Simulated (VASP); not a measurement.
## Ce2CoH: relaxation of cell and atoms with PBE

The system is Ce2CoH.

```
Co Ce H
1.0
     1.94042    3.36090    0.00000
    -1.94042    3.36090    0.00000
     0.00000    0.00000   11.96873
Co Ce H
2 4 2
Direct
  0.00000 0.00000 0.00000
  0.00000 0.00000 0.50000
  0.33333 0.33334 0.10770
  0.66666 0.66667 0.60770
  0.33333 0.33334 0.39230
  0.66667 0.66667 0.89230
  0.33333 0.33334 0.25000
  0.66666 0.66667 0.75000
```

```
Program                : VASP 6.6.1
Task                   : relaxation of cell and atoms
Functional             : PBE
Potentials or basis    : VASP PAW PBE potentials, release 64 (Co, Ce, H)
Cutoff                 : 600 eV
k mesh                 : 5 × 5 × 2
Occupations            : fermi-dirac, width 0.0127 eV
Spin                   : collinear spin, ferrimagnetic start
Starting moments       : [-0.17, -0.17, 0.51, 0.51, 0.51, 0.51, 0.0, 0.0] μB
Dipole correction      : no
Further INCAR settings : ALGO = Normal; EDIFF = 1e-07; IBRION = 2; EDIFFG = -0.01; NSW = 60; ISIF = 3
```

```json
{"Relaxed volume": "24.64 Å³/atom", "Relaxed cell": "a = 3.950 Å, b = 3.950 Å, c = 14.586 Å, α = 90.00°, β = 90.00°, γ = 60.00°", "Space group after relaxing (to 0.05 Å)": "P6_3/mmc (No. 194)", "Energy gained by relaxing": "485.6 meV/atom", "Ionic steps": "12", "Pressure after relaxing": "0.0 GPa", "Largest force after relaxing": "0.007 eV/Å", "Net moment": "1.13 μB per cell", "Site moments": "Co -0.15, +0.01; Ce +0.55, +0.20, -0.24, +0.57; H -0.00 μB", "Valence electrons inside the program's atomic spheres": "Co 8.40; Ce 9.73, 9.72; H 0.55, 0.56"}
```

Forces in eV/Å, atoms in the order of the input:
```
Co   0.000  0.000 -0.003
Co   0.000  0.000  0.003
Ce   0.000  0.000  0.004
Ce   0.000  0.000  0.003
Ce   0.000  0.000  0.000
Ce   0.000  0.000 -0.007
H    0.000  0.000  0.001
H    0.000  0.000 -0.001
```

Step by step:
| step | energy change (eV) | largest force (eV/Å) | pressure (GPa) | volume (Å³) |
| --- | --- | --- | --- | --- |
| 1 | 0.0000 | 2.5013 | 17.47 | 156.11 |
| 2 | -3.8166 | 0.3359 | -1.06 | 207.11 |
| 3 | -3.8529 | 0.3103 | -1.02 | 201.42 |
| 4 | -3.8527 | 0.3106 | -0.82 | 200.47 |
| 5 | -3.8798 | 0.0335 | 0.18 | 196.69 |
| 6 | -3.8802 | 0.0192 | 0.31 | 196.21 |
| 7 | -3.8844 | 0.0150 | 0.05 | 197.12 |
| 8 | -3.8847 | 0.0160 | -0.03 | 197.41 |
| 9 | -3.8847 | 0.0156 | -0.04 | 197.43 |
| 10 | -3.8848 | 0.0169 | -0.02 | 197.30 |
| 11 | -3.8848 | 0.0181 | 0.01 | 197.11 |
| 12 | -3.8849 | 0.0068 | -0.01 | 197.12 |

Final structure:
```
Co Ce H
1.0
     1.97516    3.42108    0.00001
    -1.97516    3.42107    0.00001
     0.00002    0.00004   14.58594
Co Ce H
2 4 2
Direct
  0.00000 0.00000 0.00010
  0.00000 0.00000 0.49992
  0.33333 0.33334 0.09749
  0.66666 0.66667 0.59801
  0.33333 0.33334 0.40233
  0.66667 0.66667 0.90213
  0.33333 0.33334 0.25042
  0.66666 0.66667 0.74958
```

Levels at points of the mesh, in eV from the Fermi level:
Spin up:
```tsv
k point	band 31	band 32	band 33	band 34	band 35	band 36	band 37	band 38	band 39	band 40
(0.00, 0.00, 0.00)	-1.89	-1.48	-0.10	-0.10	-0.04	-0.02	-0.02	0.00	0.02	0.10
(0.00, 0.00, 0.50)	-1.79	-1.71	-0.10	-0.10	-0.04	-0.02	-0.02	-0.01	0.03	0.09
```
Spin down:
| k point | band 30 | band 31 | band 32 | band 33 | band 34 | band 35 | band 36 | band 37 | band 38 | band 39 |
| --- | --- | --- | --- | --- | --- | --- | --- | --- | --- | --- |
| (0.00, 0.00, 0.00) | -1.95 | -1.91 | -1.50 | -0.04 | -0.04 | -0.03 | 0.03 | 0.21 | 0.26 | 0.26 |
| (0.00, 0.00, 0.50) | -1.95 | -1.78 | -1.77 | -0.04 | -0.04 | -0.03 | 0.03 | 0.21 | 0.25 | 0.26 |

Run time: 51 min on 4 MPI ranks on Intel(R) Xeon(R) 6975P-C (Granite Rapids), with other jobs on the host, peak memory 0.65 GiB a rank.

Caveat: the k points lie up to 0.37 Å⁻¹ apart in the final cell; the magnetic or orbital state may not be the lowest; the electronic state changed during the relaxation; the volume moved by over 15 % at a fixed basis, so the end points are rough; spin-orbit coupling is left out, which moves the levels of the heavy elements; without U or exact exchange the f levels are misplaced, which can close gaps and shift moments and volumes. The state reached can hang on the start; a lower one may exist.
